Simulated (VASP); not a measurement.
# Mg2Si (I4/mmm) in VASP: single point with PBEsol

Aim: the single point of Mg2Si with PBEsol.

All numbers are computed with VASP 6.6.1; they aren't measurements. Logs are shortened: lines on timing, memory, paths and dates and some standing lists are left out, and cuts for length are marked.

## Step 1: The cell of the first run

It takes space group I4/mmm (No. 139, tetragonal). Conventional cell: a = 4.473 Å, b = 4.473 Å, c = 6.390 Å, α = 90.00°, β = 90.00°, γ = 90.00°. Mg (site symmetry -4m2) has 4 Si at 2.75 Å and 6 Mg at 3.16 to 3.20 Å within 3.6 Å. Within 3.6 Å of Si (site symmetry 4/mmm) lie 8 Mg at 2.75 Å.

## Step 2: Single point, PBEsol (equal xx and yy strain of -1 %)

The input, INCAR:

```
SYSTEM = Mg2Si
PREC = Accurate
ENCUT = 600
EDIFF = 1E-6
ISMEAR = -1
SIGMA = 0.05
LREAL = .FALSE.
LASPH = .TRUE.
NELM = 120
ALGO = Normal
ISIF = 2
LWAVE = .FALSE.
LCHARG = .FALSE.
GGA = PS
NBANDS = 11
GGA_COMPAT = .FALSE.
```

The input, KPOINTS:

```
Automatic mesh
0
G
  9 9 9
  0 0 0
```

The input, POSCAR:

```
Mg2Si
1.0
    0.0000000000      3.1630500000      3.1950000000
    3.1630500000      0.0000000000      3.1950000000
    3.1630500000      3.1630500000      0.0000000000
Mg Si
2 1
Direct
    0.2500000000      0.2500000000      0.2500000000
    0.7500000000      0.7500000000      0.7500000000
    0.0000000000      0.0000000000      0.0000000000
```

Potentials or basis: VASP PAW PBE potentials, release 64 (Mg, Si).

Run with:

```
> cat potpaw_PBE.64/Mg/POTCAR potpaw_PBE.64/Si/POTCAR > POTCAR
> mpirun -np 1 vasp_std > vasp.out
```

OUTCAR:

```text
SYSTEM = Mg2Si
   PREC = Accurate
   ENCUT = 600
   EDIFF = 1E-6
   ISMEAR = -1
   LREAL = .FALSE.
   LASPH = .TRUE.
   NELM = 120
   ISIF = 2
   GGA = PS

 ion  position               nearest neighbor table
   1  0.250  0.250  0.250-   3 2.75   3 2.75   3 2.75   3 2.75   2 3.16   2 3.16   2 3.16   2 3.16
                             2 3.19   2 3.19
   2  0.750  0.750  0.750-   3 2.75   3 2.75   3 2.75   3 2.75   1 3.16   1 3.16   1 3.16   1 3.16
                             1 3.19   1 3.19
   3  0.000  0.000  0.000-   2 2.75   2 2.75   2 2.75   1 2.75   2 2.75   1 2.75   1 2.75   1 2.75

  LATTYP: Found a body centered tetragonal cell.
 ALAT       =     4.4732282085
 C/A-ratio  =     1.4284985479

  Lattice vectors:

 A1 = (  -3.1630500000,   0.0000000000,   3.1950000000)
 A2 = (   3.1630500000,   0.0000000000,   3.1950000000)
 A3 = (   0.0000000000,   3.1630500000,  -3.1950000000)

Analysis of symmetry for initial positions (statically):
=====================================================================
 Subroutine PRICEL returns:
 Original cell was already a primitive cell.

 Routine SETGRP: Setting up the symmetry group for a
 body centered tetragonal supercell.

 Subroutine GETGRP returns: Found 16 space group operations
 (whereof 16 operations were pure point group operations)
 out of a pool of 16 trial point group operations.

The static configuration has the point symmetry D_4h.

Analysis of symmetry for dynamics (positions and initial velocities):
=====================================================================
 Subroutine PRICEL returns:
 Original cell was already a primitive cell.

 Routine SETGRP: Setting up the symmetry group for a
 body centered tetragonal supercell.

 Subroutine GETGRP returns: Found 16 space group operations
 (whereof 16 operations were pure point group operations)
 out of a pool of 16 trial point group operations.

The dynamic configuration has the point symmetry D_4h.

 Subroutine INISYM returns: Found 16 space group operations
 (whereof 16 operations are pure point group operations),
 and found     1 'primitive' translations

----------------------------------------------------------------------------------------

                                     Primitive cell

  volume of cell :      63.9312

  direct lattice vectors                    reciprocal lattice vectors
     0.000000000  3.163050000  3.195000000    -0.158075275  0.158075275  0.156494523
     3.163050000  0.000000000  3.195000000     0.158075275 -0.158075275  0.156494523
     3.163050000  3.163050000  0.000000000     0.158075275  0.158075275 -0.156494523

  length of vectors
     4.495877034  4.495877034  4.473228208     0.272884813  0.272884813  0.272884813

  position of ions in fractional coordinates (direct lattice)
     0.250000000  0.250000000  0.250000000
     0.750000000  0.750000000  0.750000000
     0.000000000  0.000000000  0.000000000

  ion indices of the primitive-cell ions
   primitive index   ion index
                 1           1
                 2           2
                 3           3

----------------------------------------------------------------------------------------

 KPOINTS: Automatic mesh

Automatic generation of k-mesh.
 Grid dimensions read from file:
 generate k-points for:    9    9    9

 Generating k-lattice:

  Cartesian coordinates                     Fractional coordinates (reciprocal lattice)
    -0.017563919  0.017563919  0.017388280     0.111111111 -0.000000000  0.000000000
     0.017563919 -0.017563919  0.017388280    -0.000000000  0.111111111  0.000000000
     0.017563919  0.017563919 -0.017388280     0.000000000  0.000000000  0.111111111

  Length of vectors
     0.030320535  0.030320535  0.030320535

  Shift w.r.t. Gamma in fractional coordinates (k-lattice)
     0.000000000  0.000000000  0.000000000

 Subroutine IBZKPT returns following result:
 ===========================================

 Found     75 irreducible k-points:

 Following reciprocal coordinates:
            Coordinates               Weight
  0.000000  0.000000  0.000000      1.000000
  0.111111  0.000000  0.000000      8.000000
  0.222222  0.000000  0.000000      8.000000
  0.333333  0.000000  0.000000      8.000000
  0.444444  0.000000  0.000000      8.000000
  0.111111  0.111111  0.000000      2.000000
[... 16 lines left out ...]
 -0.333333  0.333333  0.000000      4.000000
  0.444444  0.444444  0.000000      2.000000
 [... further k-points ...]
   k-points           NKPTS =     75   k-points in BZ     NKDIM =     75   number of bands    NBANDS=     11
   number of dos      NEDOS =    301   number of ions     NIONS =      3
   total plane-waves  NPLWV =  46656
   dimension x,y,z NGX =    36 NGY =   36 NGZ =   36
   dimension x,y,z NGXF=    72 NGYF=   72 NGZF=   72
   ions per type =               2   1
   NGX,Y,Z   is equivalent  to a cutoff of  13.31, 13.31, 13.38 a.u.
   NGXF,Y,Z  is equivalent  to a cutoff of  26.62, 26.62, 26.76 a.u.
 SYSTEM =  Mg2Si
   PREC   = accura    normal or accurate (medium, high low for compatibility)
   ISTART =      0    job   : 0-new  1-cont  2-samecut
   ICHARG =      2    charge: 1-file 2-atom 10-const
   ISPIN  =      1    spin polarized calculation?
   LNONCOLLINEAR =      F non collinear calculations
   LSORBIT =      F    spin-orbit coupling
   LASPH  =      T    aspherical Exc in radial PAW
   ENCUT  =  600.0 eV  44.10 Ry    6.64 a.u.   8.98  8.98  8.93*2*pi/ulx,y,z
   NELM   =    120;   NELMIN=  2; NELMDL= -5     # of ELM steps
   EDIFF  = 0.1E-05   stopping-criterion for ELM
   LREAL  =      F    real-space projection
   EDIFFG = 0.1E-04   stopping-criterion for IOM
   NSW    =      0    number of steps for IOM
   IBRION =     -1    ionic relax: 0-MD 1-quasi-New 2-CG
   NFREE  =      0    steps in history (QN), initial steepest desc. (CG)
   ISIF   =      2    stress and relaxation
   ISYM   =      2    0-nonsym 1-usesym 2-fastsym
   POTIM  = 0.5000    time-step for ionic-motion
   TEBEG  =    0.0;   TEEND  =   0.0 temperature during run
   PSTRESS=    0.0 pullay stress
   NELECT =       8.0000    total number of electrons
   NUPDOWN=      -1.0000    fix difference up-down
   EMIN   =  10.00;   EMAX   =-10.00  energy-range for DOS
   EFERMI =   0.00;   METHOD = LEGACY
   ISMEAR =    -1;   SIGMA  =   0.05  broadening in eV -4-tet -1-fermi 0-gaus
   EFERMI_NEDOS =   21; number of points for ismear=-14 and -15
   IALGO  =     38    algorithm
   IMIX   =      4    mixing-type and parameters
     AMIX     =   0.40;   BMIX     =  1.00
     AMIX_MAG =   1.60;   BMIX_MAG =  1.00
  volume/ion in A,a.u.               =      21.31       143.81
  Fermi-wavevector in a.u.,A,eV,Ry     =   0.818843  1.547388  9.122753  0.670503
  Thomas-Fermi vector in A             =   1.929542
   LORBIT       =      0    0 simple, 1 ext, 2 COOP (PROOUT), +10 PAW based schemes
   GGA     = PS    functional components
   LHFCALC =     F    Hartree Fock is set to
   AEXX    =    0.0000 exact exchange contribution
   IVDW    =     0    specifies the selected vdW correction
   LEPSILON=     F    determine dielectric tensor
   LRPA    =     F    only Hartree local field effects (RPA)
 non-spin polarized calculation
  energy-cutoff  :      600.00
  volume of cell :       63.93
 maximum number of plane-waves:      2161
   NGX = 17   NGY = 17   NGZ = 17

 number of electron       8.0000000 magnetization

 Free energy of the ion-electron system (eV)
  ---------------------------------------------------
  ext. energy  EPLUGINS =         0.00000000
  ---------------------------------------------------
  free energy    TOTEN  =        -9.66915239 eV

  energy without entropy =       -9.66820557  energy(sigma->0) =       -9.66867898

 E-fermi :   3.6582     XC(G=0):  -8.8800

 val. band max:        3.5742132036   @ k =   0.0000   0.0000   0.0000
 cond. band min:       3.7513777054   @ k =   0.4444   0.0000   0.4444
 fundamental gap:      0.1771645018
 Fermi energy:         3.6582404022

 k-point     1 :       0.0000    0.0000    0.0000
  band No.  band energies     occupation
      1      -5.5668      2.00000
      2       3.5297      1.85798
      3       3.5742      1.68595
      4       3.5742      1.68595
      5       5.3831      0.00000
      6       6.0896      0.00000
      7       6.0896      0.00000
      8       6.1393      0.00000
      9       9.1189      0.00000
     10       9.2490      0.00000
     11      10.0582      0.00000

 k-point     2 :       0.1111    0.0000    0.0000
  band No.  band energies     occupation
      1      -5.4553      2.00000
      2       2.5798      2.00000
      3       3.4148      1.98474
      4       3.4499      1.96945
      5       5.5964      0.00000
      6       6.3187      0.00000
      7       6.3465      0.00000
      8       6.6661      0.00000
      9       8.5990      0.00000
     10       8.7094      0.00000
     11      10.3265      0.00000

 k-point     3 :       0.2222    0.0000    0.0000
  band No.  band energies     occupation
      1      -5.1333      2.00000
      2       1.1067      2.00000
      3       3.1616      1.99990
      4       3.2095      1.99975
      5       5.2804      0.00000
      6       6.5696      0.00000
      7       6.5875      0.00000
      8       8.0411      0.00000
      9       8.4253      0.00000
     10       8.4546      0.00000
     11       9.7883      0.00000
[... 267 lines left out ...]
 k-point    23 :      -0.3333    0.3333    0.0000
  band No.  band energies     occupation
      1      -3.7126      2.00000
      2      -0.2167      2.00000
      3      -0.1871      2.00000
      4       2.2022      2.00000
      5       4.5683      0.00000
      6       7.7417      0.00000
      7       8.7075      0.00000
      8       8.8664      0.00000
      9       8.9172      0.00000
     10       9.3924      0.00000
     11      13.4340      0.00000

 k-point    24 :       0.4444    0.4444    0.0000
  band No.  band energies     occupation
      1      -3.7083      2.00000
      2      -0.7781      2.00000
      3       1.6754      2.00000
      4       1.6754      2.00000
      5       3.7896      0.13479
      6       4.0654      0.00058
      7      10.8858      0.00000
      8      10.8858      0.00000
      9      11.9686      0.00000
     10      12.0605      0.00000
     11      12.5663      0.00000

 [... further k-points ...]

------------------------ aborting loop because EDIFF is reached ----------------------------------------

  FORCE on cell =-STRESS in cart. coord.  units (eV):
  Direction    XX          YY          ZZ          XY          YZ          ZX
  --------------------------------------------------------------------------------------
  -------------------------------------------------------------------------------------
  Total       -0.1141988     -0.1141988     -0.4857042      0.0000000      0.0000000     -0.0000000
  in kB       -2.8619321     -2.8619321    -12.1722112      0.0000000      0.0000000     -0.0000000
  external PRESSURE =      -5.9653585 kB  Pullay stress =       0.0000000 kB

 VOLUME and BASIS-vectors are now :
 -----------------------------------------------------------------------------
  energy-cutoff  :      600.00
  volume of cell :       63.93
      direct lattice vectors                 reciprocal lattice vectors
     0.000000000  3.163050000  3.195000000    -0.158075275  0.158075275  0.156494523
     3.163050000  0.000000000  3.195000000     0.158075275 -0.158075275  0.156494523
     3.163050000  3.163050000  0.000000000     0.158075275  0.158075275 -0.156494523

 POSITION                                       TOTAL-FORCE (eV/Angst)
 -----------------------------------------------------------------------------------
      1.58153      1.58153      1.59750         0.000000      0.000000      0.000000
      4.74458      4.74458      4.79250        -0.000000     -0.000000     -0.000000
      0.00000      0.00000      0.00000        -0.000000     -0.000000     -0.000000
 -----------------------------------------------------------------------------------
    total drift:                               -0.000000     -0.000000     -0.000000

  FREE ENERGIE OF THE ION-ELECTRON SYSTEM (eV)
  ---------------------------------------------------
  free  energy   TOTEN  =        -9.6691523869 eV

  energy  without entropy=       -9.6682055702  energy(sigma->0) =       -9.66867898
```

Run time: 92 s. Hardware: 1 thread of AMD EPYC 7R43 (Zen 3), shared host; peak memory 0.2 GiB.

What came out:

```
Free energy            : -9.6692 eV
Pressure               : -0.6 GPa
Band gap on the k mesh : 0.18 eV (least direct gap 1.81 eV)
```

Levels at points of the mesh, in eV from the valence-band top:
| k point | band 1 | band 2 | band 3 | band 4 | band 5 | band 6 | band 7 | band 8 |
| --- | --- | --- | --- | --- | --- | --- | --- | --- |
| (0.00, 0.00, 0.00) | -9.14 | -0.04 | 0.00 | 0.00 | 1.81 | 2.52 | 2.52 | 2.57 |

Caveat: the cell differs from its parent crystal (equal xx and yy strain of -1 %); semilocal functionals underestimate gaps, and a narrow one can read as zero; the PAW data sets were made with another functional, which shifts forces and pressure a little. A k mesh can miss the band edges.
